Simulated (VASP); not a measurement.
TiCl2F:

```
Ti Cl F
1.0
     2.04219   -2.80347    0.00000
     2.04219    2.80347    0.00000
     0.00000    0.00000    7.53015
Ti Cl F
1 2 1
Cartesian
  0.0000 0.0000 0.1160
  0.0000 0.0000 4.3139
  2.0422 0.0000 6.6190
  2.0422 0.0000 1.1971
```

The cell was generated, and may not be a known phase.

```yaml
Program: VASP 6.6.1
Task: relaxation of cell and atoms
Functional: PBE
Potentials_or_basis: VASP PAW PBE potentials, release 64 (Ti_sv, Cl, F)
Cutoff: 600 eV
k_mesh: 4 × 4 × 2
Occupations: gaussian, width 0.15 eV
Spin: collinear spin
Starting_moments: "[1.0, 0.0, 0.0, 0.0] μB"
```

At the start: pressure 2.7 GPa; volume 21.56 Å³/atom.

Question: How do energy, volume and symmetry change on relaxing?

Answer: Over 26 steps the energy falls by 605.4 meV/atom and the volume is 17.78 Å³/atom (-17.5 %); space group Cmm2 (No. 35, to 0.1 Å) before, P4mm (No. 99, to 0.1 Å); moment 0.94 μB per cell.

The path:
```tsv
step	energy change (eV)	largest force (eV/Å)	pressure (GPa)	volume (Å³)
1	0.0000	5.3335	2.71	86.22
2	-1.0437	1.3878	-6.32	90.44
3	-1.0821	1.1576	-5.20	89.66
4	-1.5111	0.9673	-2.79	81.50
5	-1.6653	1.0527	0.76	75.36
6	-1.6673	1.1019	1.57	74.32
7	-1.8270	1.0033	1.43	73.82
8	-1.9179	1.5775	2.54	72.45
9	-2.0385	1.3100	1.50	73.35
10	-2.2720	0.7876	0.03	75.76
11	-1.9791	1.9938	3.63	79.25
12	-2.3194	0.4075	0.29	76.67
13	-2.3214	0.4399	0.38	76.96
14	-2.3743	0.1280	-0.04	77.40
15	-2.3801	0.2930	-0.17	77.59
16	-2.3860	0.1867	-0.39	77.44
17	-2.3928	0.2334	-0.99	76.98
18	-2.3965	0.2152	-0.80	76.48
19	-2.4043	0.1824	-0.20	75.00
20	-2.4037	0.2524	1.16	72.06
21	-2.4067	0.2191	0.44	73.57
22	-2.4118	0.1105	0.19	73.27
23	-2.4160	0.2490	-0.47	72.35
24	-2.4165	0.1843	-0.31	72.58
25	-2.4202	0.1148	-0.17	72.00
26	-2.4218	0.0456	0.08	71.11
```

Final structure:
```
Ti Cl F
1.0
     2.03050   -2.03915    0.00000
     2.03050    2.03915    0.00000
     0.00000    0.00000    8.58767
Ti Cl F
1 2 1
Direct
  0.00000 0.00000 0.05384
  0.00000 0.00000 0.51464
  0.50000 0.50000 0.87675
  0.50000 0.50000 0.18103
```

Caveat: the k points lie up to 0.55 Å⁻¹ apart in the final cell; the volume moved by over 15 % at a fixed basis, so the end points are rough; this functional lacks dispersion, which binds layers or chains, so the pressure and a relaxed spacing across them are unreliable; the relaxation stopped at a loose force limit of 0.08 eV/Å, so its end isn't a converged minimum.

Run time: the PBE cell relaxation behind this (4 atoms in its input) needed 23 min of wall time on one MPI rank of virtual AMD Turin. The command was `mpirun -np 1 vasp_std > vasp.out`. The host was shared with other jobs.
